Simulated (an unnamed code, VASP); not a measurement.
# One calculation of NiO2, two programs

```xyz
6
Lattice="2.7735 0.0000 0.0000 -1.3867 2.4019 0.0000 0.0000 0.0000 10.2700" Properties=species:S:1:pos:R:3 pbc="T T T"
Ni    0.0000    0.0000    0.0000
Ni    0.0000    0.0000    5.1350
O     1.3867    0.8006    0.9407
O     1.3867    0.8006    4.1944
O     0.0000    1.6013    9.3294
O     0.0000    1.6013    6.0757
```

Alike in both runs: functional r2SCAN; k mesh 12 × 12 × 4; occupations gaussian, width 0.02 eV; no spin polarisation.

The unnamed code relaxed the structure, and its values are those at the end. VASP's run is a single point on that final structure, the one shown.

|  | VASP | unnamed code |
| --- | --- | --- |
| version | VASP 6.6.1 | unnamed code |
| potentials or method | VASP PAW PBE potentials, release 64 (Ni, O) | scalar-relativistic, plane waves, PAW |
| plane-wave cutoff (eV) | 520 | 500 |
| valence electrons in the cell | 44 | 60 |

VASP gave:

| Property | Result |
| --- | --- |
| gap on the k mesh at the Fermi level (eV) | 1.57 |
| least direct gap on the mesh (eV) | 1.76 |
| pressure (GPa) | 1.4 |
| rms of the force components (eV/Å) | 0.064 |

Question: What did the unnamed code give for the same quantities?

Answer: gap on the k mesh at the Fermi level (eV): 1.63; least direct gap on the mesh (eV): 1.84; pressure (GPa): 0.0; rms of the force components (eV/Å): 0.001.

VASP's potentials were made for PBE, not for r2SCAN. VASP's potentials hold 44 valence electrons a cell and the unnamed code's 60, so a difference there can come from the potentials and not from the codes.

Cost of the runs:

|  | unnamed code | VASP |
| --- | --- | --- |
| wall time | 216 s | not given |
| run on | 1 thread | 1 core |
| processor | Intel Xeon at 2.5 GHz (Skylake/Cascade Lake) | Intel Xeon 6975P-C (Granite Rapids) |
| launch command | `dft run input.yaml --threads 1 --pin off --max-ram 2560MiB --backend cpu --events-out ev --progress --plain --runs-dir out` | `mpirun -np 1 vasp_std > vasp.out` |

Each run was timed once on a host shared with other jobs, which can slow it. The unnamed code's time covers its whole relaxation, of 5 steps. The unnamed code was a development build. These times show the scale of the cost.
